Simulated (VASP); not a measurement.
Be2Co: single point with PBE+D3(BJ)

The system is Be2Co.

```
Be Co
1.0
     0.00000    1.91949    5.33254
     1.33849    0.00000    5.33254
     1.33849    1.91949    0.00000
Be Co
2 1
Direct
  0.33606 0.33606 0.66394
  0.66394 0.66394 0.33606
  0.00000 0.00000 0.00000
```

- Program: VASP 6.6.1
- Task: single point
- Functional: PBE
- Dispersion: D3(BJ)
- Potentials or basis: VASP PAW PBE potentials, release 64 (Be, Co)
- Cutoff: 600 eV
- k mesh: 5 × 5 × 5
- Occupations: gaussian, width 0.1 eV
- Spin: collinear spin, ferromagnetic start
- Starting moments: [0.0, 0.0, 0.5] μB

```json
{"Pressure": "-9.3 GPa", "Largest force": "0.239 eV/Å", "Net moment": "0.00 μB per cell", "Valence electrons inside the program's atomic spheres": "Be 1.05; Co 8.52", "Dispersion energy per atom": "-0.364 eV"}
```

Forces on the atoms (eV/Å):
```
Be   0.000  0.000  0.239
Be   0.000  0.000 -0.239
Co   0.000  0.000  0.000
```

Stress tensor (GPa, compression positive):
```
 -7.49   0.00   0.00
  0.00  -9.02   0.00
  0.00   0.00 -11.48
```

Levels at points of the mesh, in eV from the Fermi level:
Spin up:
```
           k point  band 4  band 5  band 6  band 7  band 8  band 9
(0.00, 0.00, 0.00)   -2.68   -2.25   -0.69   -0.58   -0.11    8.79
```
Spin down:
| k point | band 2 | band 3 | band 4 | band 5 | band 6 | band 7 | band 8 | band 9 | band 10 | band 11 |
| --- | --- | --- | --- | --- | --- | --- | --- | --- | --- | --- |
| (0.00, 0.00, 0.00) | -6.37 | -5.41 | -2.68 | -2.25 | -0.69 | -0.58 | -0.11 | 8.79 | 11.48 | 12.25 |

It took 3.9 min on 1 thread of Intel(R) Xeon(R) Platinum 8259CL CPU @ 2.50GHz (Skylake/Cascade Lake), on a shared host, peak memory 0.26 GiB.

Caveat: the k points lie up to 0.58 Å⁻¹ apart.
